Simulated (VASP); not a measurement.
Set up this calculation in VASP 6.6.1, as the native input.

```
Task                               : single point
Functional                         : HSE06
Potentials or basis                : VASP PAW PBE potentials, release 64 (Mo_sv, S)
Cutoff                             : 520 eV
k mesh                             : 6 × 6 × 1
Occupations                        : gaussian, width 0.01 eV
Spin                               : no spin polarisation
Dipole correction                  : yes
Grid for exact exchange (PRECFOCK) : Normal
Further INCAR settings             : ALGO = Normal; EDIFF = 1e-06; NBANDS = 20
Share of exact exchange            : 0.25
Screening parameter                : 0.2079 1/Å
```

System: MoS2, a slab with vacuum.

```
Mo S
1.0
     3.18388   -0.02388    0.00000
    -1.61262    2.76926    0.00000
     0.00000    0.00000   30.57252
Mo S
1 2
Direct
  0.33424 0.66670 0.29438
  0.66622 0.33332 0.34516
  0.66622 0.33332 0.24361
```

This cell differs from its parent crystal: shear xy strain -1.5%.

The input as run:

POSCAR

```
MoS2
1.0
    3.1838783405     -0.0238790876      0.0000000000
   -1.6126190667      2.7692590692      0.0000000000
    0.0000000000      0.0000000000     30.5725179208
Mo S
1 2
Direct
    0.3342359099      0.6667023894      0.2943820337
    0.6662153784      0.3333154719      0.3451564738
    0.6662153784      0.3333154719      0.2436075936
```

INCAR.step1

```
SYSTEM = MoS2
PREC = Accurate ; ENCUT = 520
EDIFF = 1E-5 ; ISMEAR = 0
SIGMA = 0.01 ; LREAL = .False.
LASPH = .True. ; NELM = 80
ALGO = Normal ; ISIF = 2
LWAVE = .True. ; LCHARG = .False.
LDIPOL = .True. ; IDIPOL = 3
DIPOL = 0.5 0.5 0.294 ; GGA = PE
NBANDS = 20 ; KPAR = 2
```

INCAR.step2

```
SYSTEM = MoS2
PREC = Accurate ; ENCUT = 520
EDIFF = 1E-6 ; ISMEAR = 0
SIGMA = 0.01 ; LREAL = .False.
LASPH = .True. ; NELM = 80
ALGO = Normal ; ISIF = 2
LWAVE = .False. ; LCHARG = .False.
LDIPOL = .True. ; IDIPOL = 3
DIPOL = 0.5 0.5 0.294 ; GGA = PE
LHFCALC = .True. ; HFSCREEN = 0.2079
PRECFOCK = Normal ; ISTART = 1
NBANDS = 20 ; KPAR = 2
```

KPOINTS

```
regular mesh
0
Gamma
  6 6 1
  0 0 0
```

Potentials or basis: VASP PAW PBE potentials, release 64 (Mo_sv, S).

The run is started by

```sh
$ cat potpaw_PBE.64/Mo_sv/POTCAR potpaw_PBE.64/S/POTCAR > POTCAR
$ cp INCAR.step1 INCAR
$ mpirun -np 2 vasp_std > vasp.out
$ cp INCAR.step2 INCAR
$ mpirun -np 2 vasp_std > vasp.out
```

It gave:

```
Largest force          : 0.341 eV/Å
Band gap on the k mesh : 2.12 eV
```

Caveat: the cell differs from its parent crystal (shear xy strain -1.5%); the PAW data sets were made with another functional, which shifts forces and pressure a little.

Run time: 55 min on 2 MPI ranks on Intel(R) Xeon(R) Platinum 8488C (Sapphire Rapids) (shared host), peak memory 0.57 GiB a rank.
